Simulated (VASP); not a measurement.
# Be2TeSe4 (P1) in VASP: single point with PBEsol

Aim: the single point of Be2TeSe4 with PBEsol.

Program: VASP 6.6.1. These are calculated values, not measurements. Logs are shortened: lines on timing, memory, paths and dates and some standing lists are left out, and cuts for length are marked.

### 1 The cell of the first run

The typed cell holds 7 atoms: a = 7.141 Å, b = 6.449 Å, c = 6.449 Å, α = 134.85°, β = 133.70°, γ = 64.87°.

### 2 Single point, PBEsol

INCAR

```
SYSTEM = Be2TeSe4
ALGO = Normal
EDIFF = 1E-6
ENCUT = 600
GGA = PS
GGA_COMPAT = .FALSE.
ISIF = 2
ISMEAR = -1
LASPH = .TRUE.
LCHARG = .FALSE.
LREAL = .FALSE.
LWAVE = .FALSE.
NBANDS = 26
NELM = 120
PREC = Accurate
SIGMA = 0.05
```

KPOINTS

```
k-points
0
G
  6 6 6
  0 0 0
```

POSCAR

```
Be2TeSe4
1.0
   -2.4760257850      3.1121865972      5.9313738469
    2.4763409608     -2.2520411135      5.5128572024
    2.4758326398      2.2516462483     -5.5128128574
Be Te Se
2 1 4
Direct
    0.2276414071      0.7786850862      0.5038506788
    0.7407675597      0.2713532549      0.5248062806
    0.4841117402      0.4429208723     -0.0680221421
    0.6102917528      0.6849151925      0.5668977520
    0.9588270986      0.3760160836      0.0539733109
    0.0097439221      0.0902967755      0.3910973261
    0.3583527309      0.9517217585      0.0481170471
```

Potentials or basis: VASP PAW PBE potentials, release 64 (Be, Te, Se).

Launch:

```
> cat potpaw_PBE.64/Be/POTCAR potpaw_PBE.64/Te/POTCAR potpaw_PBE.64/Se/POTCAR > POTCAR
> mpirun -np 1 vasp_std > vasp.out
```

OUTCAR:

```text
SYSTEM = Be2TeSe4
   EDIFF = 1E-6
   ENCUT = 600
   GGA = PS
   ISIF = 2
   ISMEAR = -1
   LASPH = .TRUE.
   LREAL = .FALSE.
   NELM = 120
   PREC = Accurate

 ion  position               nearest neighbor table
   1  0.228  0.779  0.504-   5 2.18   6 2.20   7 2.30   4 2.33
   2  0.741  0.271  0.525-   6 2.18   5 2.20   4 2.30   7 2.32
   3  0.484  0.443  0.932-   7 2.66   4 2.66   6 2.80   5 2.80
   4  0.610  0.685  0.567-   2 2.30   1 2.33   3 2.66
   5  0.959  0.376  0.054-   1 2.18   2 2.20   3 2.80
   6  0.010  0.090  0.391-   2 2.18   1 2.20   3 2.80
   7  0.358  0.952  0.048-   1 2.30   2 2.32   3 2.66

  LATTYP: Found a triclinic cell.
 ALAT       =     6.4494610833
 B/A-ratio  =     0.7678430108
 C/A-ratio  =     0.8341997842
 COS(alpha) =     0.0001146971
 COS(beta)  =     0.2816387838
 COS(gamma) =     0.3839964076

  Lattice vectors:

 A1 = (  -2.4763409608,   2.2520411135,  -5.5128572024)
 A2 = (  -4.9521736006,   0.0003948652,  -0.0000443450)
 A3 = (  -0.0001931452,   5.3638328455,   0.4185609895)

Analysis of symmetry for initial positions (statically):
=====================================================================
 Subroutine PRICEL returns:
 Original cell was already a primitive cell.

 Routine SETGRP: Setting up the symmetry group for a
 triclinic supercell.

 Subroutine GETGRP returns: Found  1 space group operations
 (whereof  1 operations were pure point group operations)
 out of a pool of  2 trial point group operations.

The static configuration has the point symmetry C_1 .

Analysis of symmetry for dynamics (positions and initial velocities):
=====================================================================
 Subroutine PRICEL returns:
 Original cell was already a primitive cell.

 Routine SETGRP: Setting up the symmetry group for a
 triclinic supercell.

 Subroutine GETGRP returns: Found  1 space group operations
 (whereof  1 operations were pure point group operations)
 out of a pool of  2 trial point group operations.

The dynamic configuration has the point symmetry C_1 .

 Subroutine INISYM returns: Found  1 space group operations
 (whereof  1 operations are pure point group operations),
 and found     1 'primitive' translations

----------------------------------------------------------------------------------------

                                     Primitive cell

  volume of cell :     151.1030

  direct lattice vectors                    reciprocal lattice vectors
    -2.476025785  3.112186597  5.931373847     0.000013745  0.180674883  0.073800792
     2.476340961 -2.252041113  5.512857202     0.201930198 -0.006851103  0.087889636
     2.475832640  2.251646248 -5.512812857     0.201946612  0.187541487 -0.014101132

  length of vectors
     7.141260730  6.449461083  6.449090144     0.195166519  0.220334588  0.275958485

  position of ions in fractional coordinates (direct lattice)
     0.227641407  0.778685086  0.503850679
     0.740767560  0.271353255  0.524806281
     0.484111740  0.442920872  0.931977858
     0.610291753  0.684915192  0.566897752
     0.958827099  0.376016084  0.053973311
     0.009743922  0.090296776  0.391097326
     0.358352731  0.951721758  0.048117047

  ion indices of the primitive-cell ions
   primitive index   ion index
                 1           1
                 2           2
                 3           3
                 4           4
                 5           5
                 6           6
                 7           7

----------------------------------------------------------------------------------------

 KPOINTS: k-points

Automatic generation of k-mesh.
 Grid dimensions read from file:
 generate k-points for:    6    6    6

 Generating k-lattice:

  Cartesian coordinates                     Fractional coordinates (reciprocal lattice)
     0.000002291  0.030112480  0.012300132     0.166666667  0.000000000  0.000000000
     0.033655033 -0.001141850  0.014648273    -0.000000000  0.166666667  0.000000000
     0.033657769  0.031256915 -0.002350189     0.000000000 -0.000000000  0.166666667

  Length of vectors
     0.032527753  0.036722431  0.045993081

  Shift w.r.t. Gamma in fractional coordinates (k-lattice)
     0.000000000  0.000000000  0.000000000

 Subroutine IBZKPT returns following result:
 ===========================================

 Found    112 irreducible k-points:

 Following reciprocal coordinates:
            Coordinates               Weight
  0.000000  0.000000  0.000000      1.000000
  0.166667  0.000000  0.000000      2.000000
  0.333333  0.000000  0.000000      2.000000
  0.500000  0.000000  0.000000      1.000000
  0.000000  0.166667  0.000000      2.000000
  0.166667  0.166667  0.000000      2.000000
[... 16 lines left out ...]
  0.333333  0.000000  0.166667      2.000000
  0.500000  0.000000  0.166667      2.000000
 [... further k-points ...]
   k-points           NKPTS =    112   k-points in BZ     NKDIM =    112   number of bands    NBANDS=     26
   number of dos      NEDOS =    301   number of ions     NIONS =      7
   total plane-waves  NPLWV = 174960
   dimension x,y,z NGX =    60 NGY =   54 NGZ =   54
   dimension x,y,z NGXF=   120 NGYF=  108 NGZF=  108
   ions per type =               2   1   4
   NGX,Y,Z   is equivalent  to a cutoff of  13.97, 13.92, 13.92 a.u.
   NGXF,Y,Z  is equivalent  to a cutoff of  27.94, 27.84, 27.84 a.u.
 SYSTEM =  Be2TeSe4
   PREC   = accura    normal or accurate (medium, high low for compatibility)
   ISTART =      0    job   : 0-new  1-cont  2-samecut
   ICHARG =      2    charge: 1-file 2-atom 10-const
   ISPIN  =      1    spin polarized calculation?
   LNONCOLLINEAR =      F non collinear calculations
   LSORBIT =      F    spin-orbit coupling
   LASPH  =      T    aspherical Exc in radial PAW
   ENCUT  =  600.0 eV  44.10 Ry    6.64 a.u.  14.26 12.88 12.88*2*pi/ulx,y,z
   NELM   =    120;   NELMIN=  2; NELMDL= -5     # of ELM steps
   EDIFF  = 0.1E-05   stopping-criterion for ELM
   LREAL  =      F    real-space projection
[... 7 lines left out ...]
   TEBEG  =    0.0;   TEEND  =   0.0 temperature during run
   PSTRESS=    0.0 pullay stress
   NELECT =      34.0000    total number of electrons
   NUPDOWN=      -1.0000    fix difference up-down
   EMIN   =  10.00;   EMAX   =-10.00  energy-range for DOS
   EFERMI =   0.00;   METHOD = LEGACY
   ISMEAR =    -1;   SIGMA  =   0.05  broadening in eV -4-tet -1-fermi 0-gaus
   EFERMI_NEDOS =   21; number of points for ismear=-14 and -15
   IALGO  =     38    algorithm
   IMIX   =      4    mixing-type and parameters
     AMIX     =   0.40;   BMIX     =  1.00
     AMIX_MAG =   1.60;   BMIX_MAG =  1.00
  volume/ion in A,a.u.               =      21.59       145.67
  Fermi-wavevector in a.u.,A,eV,Ry     =   0.995734  1.881665 13.489995  0.991487
  Thomas-Fermi vector in A             =   2.127775
   LORBIT       =      0    0 simple, 1 ext, 2 COOP (PROOUT), +10 PAW based schemes
   GGA     = PS    functional components
   LHFCALC =     F    Hartree Fock is set to
   AEXX    =    0.0000 exact exchange contribution
   IVDW    =     0    specifies the selected vdW correction
   LEPSILON=     F    determine dielectric tensor
   LRPA    =     F    only Hartree local field effects (RPA)
 non-spin polarized calculation
  energy-cutoff  :      600.00
  volume of cell :      151.10
 maximum number of plane-waves:      5066
 NGX is ok and might be reduce to    60
   NGX = 29   NGY = 25   NGZ = 25

 number of electron      33.9999999 magnetization

 Free energy of the ion-electron system (eV)
  ---------------------------------------------------
  ext. energy  EPLUGINS =         0.00000000
  ---------------------------------------------------
  free energy    TOTEN  =       -28.95880929 eV

  energy without entropy =      -28.95255190  energy(sigma->0) =      -28.95568059

 E-fermi :   4.2915     XC(G=0):  -9.5107

 val. band max:        4.2913466944   @ k =  -0.1667   0.1667   0.1667
 cond. band min:       4.3975405559   @ k =  -0.3333   0.5000   0.3333
 fundamental gap:      0.1061938616
 Fermi energy:         4.2915166670

 k-point     1 :       0.0000    0.0000    0.0000
  band No.  band energies     occupation
      1     -10.6294      2.00000
      2      -8.7737      2.00000
      3      -8.2992      2.00000
      4      -7.9715      2.00000
      5      -6.8395      2.00000
      6      -1.4142      2.00000
[... 18 lines left out ...]
     25       9.7960      0.00000
     26      10.3360      0.00000

 k-point     2 :       0.1667    0.0000    0.0000
  band No.  band energies     occupation
      1     -10.5384      2.00000
      2      -8.8144      2.00000
      3      -8.4080      2.00000
      4      -8.1127      2.00000
      5      -6.6484      2.00000
      6      -1.4082      2.00000
[... 18 lines left out ...]
     25       9.8612      0.00000
     26      10.4154      0.00000

 k-point     3 :       0.3333    0.0000    0.0000
  band No.  band energies     occupation
      1     -10.2963      2.00000
      2      -9.0669      2.00000
      3      -8.5178      2.00000
      4      -8.3107      2.00000
      5      -6.3276      2.00000
      6      -1.3271      2.00000
[... 18 lines left out ...]
     25       9.8638      0.00000
     26      10.6663      0.00000

 k-point     4 :       0.5000    0.0000    0.0000
  band No.  band energies     occupation
      1     -10.1014      2.00000
      2      -9.3139      2.00000
      3      -8.4771      2.00000
      4      -8.4359      2.00000
      5      -6.1789      2.00000
      6      -1.2613      2.00000
[... 18 lines left out ...]
     25      10.2040      0.00000
     26      10.5665      0.00000

 k-point     5 :       0.0000    0.1667    0.0000
  band No.  band energies     occupation
      1     -10.5008      2.00000
      2      -8.8111      2.00000
      3      -8.4154      2.00000
      4      -8.0817      2.00000
      5      -6.7422      2.00000
      6      -1.3581      2.00000
[... 18 lines left out ...]
     25       9.9481      0.00000
     26      10.2152      0.00000

 k-point     6 :       0.1667    0.1667    0.0000
  band No.  band energies     occupation
      1     -10.3947      2.00000
      2      -8.8483      2.00000
      3      -8.5516      2.00000
      4      -8.1882      2.00000
      5      -6.5836      2.00000
      6      -1.4170      2.00000
[... 427 lines left out ...]
 k-point    21 :       0.0000   -0.0000    0.1667
  band No.  band energies     occupation
      1     -10.4354      2.00000
      2      -8.8534      2.00000
      3      -8.4212      2.00000
      4      -8.1521      2.00000
      5      -6.7189      2.00000
      6      -1.5466      2.00000
[... 18 lines left out ...]
     25       9.9582      0.00000
     26      10.2503      0.00000

 k-point    22 :       0.1667   -0.0000    0.1667
  band No.  band energies     occupation
      1     -10.2212      2.00000
      2      -9.0463      2.00000
      3      -8.4669      2.00000
      4      -8.3475      2.00000
      5      -6.5339      2.00000
      6      -1.5932      2.00000
[... 18 lines left out ...]
     25      10.0535      0.00000
     26      10.4265      0.00000

 k-point    23 :       0.3333    0.0000    0.1667
  band No.  band energies     occupation
      1     -10.0214      2.00000
      2      -9.2371      2.00000
      3      -8.6024      2.00000
      4      -8.3784      2.00000
      5      -6.3715      2.00000
      6      -1.5016      2.00000
[... 18 lines left out ...]
     25      10.0942      0.00000
     26      10.4176      0.00000

 k-point    24 :       0.5000    0.0000    0.1667
  band No.  band energies     occupation
      1     -10.1621      2.00000
      2      -9.0453      2.00000
      3      -8.6760      2.00000
      4      -8.3097      2.00000
      5      -6.3979      2.00000
      6      -1.4435      2.00000
[... 18 lines left out ...]
     25      10.3825      0.00000
     26      10.6711      0.00000

 [... further k-points ...]
[... 5 lines left out ...]
  --------------------------------------------------------------------------------------
  -------------------------------------------------------------------------------------
  Total        0.1879130      0.1827722      0.1847994      0.0036436     -0.0096536     -0.0055146
  in kB        1.9924812      1.9379727      1.9594674      0.0386334     -0.1023591     -0.0584726
  external PRESSURE =       1.9633071 kB  Pullay stress =       0.0000000 kB

 VOLUME and BASIS-vectors are now :
 -----------------------------------------------------------------------------
  energy-cutoff  :      600.00
  volume of cell :      151.10
      direct lattice vectors                 reciprocal lattice vectors
    -2.476025785  3.112186597  5.931373847     0.000013745  0.180674883  0.073800792
     2.476340961 -2.252041113  5.512857202     0.201930198 -0.006851103  0.087889636
     2.475832640  2.251646248 -5.512812857     0.201946612  0.187541487 -0.014101132

 POSITION                                       TOTAL-FORCE (eV/Angst)
 -----------------------------------------------------------------------------------
      2.61209      0.08933      2.86537         0.005458      0.013868      0.013044
      0.13714      2.87599      2.99654         0.002157     -0.013696     -0.002076
      2.20557      2.60765      0.17539        -0.031431      0.003811     -0.000165
      1.58853      1.63334      4.27051         0.019138      0.007792     -0.002282
     -1.30931      2.25877      7.46254        -0.003576      0.010063     -0.027769
      1.16777      0.70759     -1.60046        -0.010752     -0.012974      0.023894
      1.58863     -0.91971      7.10697         0.019005     -0.008865     -0.004646
 -----------------------------------------------------------------------------------
    total drift:                               -0.000279     -0.000014      0.000006

  FREE ENERGIE OF THE ION-ELECTRON SYSTEM (eV)
  ---------------------------------------------------
  free  energy   TOTEN  =       -28.9588092871 eV

  energy  without entropy=      -28.9525518957  energy(sigma->0) =      -28.95568059
```

Wall time 15 min (1 thread of Intel Xeon 6975P-C, shared host); peak memory 0.76 GiB.

Results:

- Free energy: -28.9588 eV
- Pressure: 0.2 GPa
- Largest force: 0.032 eV/Å
- Band gap on the k mesh: zero (band 17 reaches 4.29 eV, above the bottom of band 18 at 4.12 eV)

Forces on the atoms (eV/Å):
```
Be   0.005  0.014  0.013
Be   0.002 -0.014 -0.002
Te  -0.031  0.004  0.000
Se   0.019  0.008 -0.002
Se  -0.004  0.010 -0.028
Se  -0.011 -0.013  0.024
Se   0.019 -0.009 -0.005
```

Caveat: the PAW data sets were made with another functional, which shifts forces and pressure a little; spin-orbit coupling is left out, which moves the levels of the heavy elements.
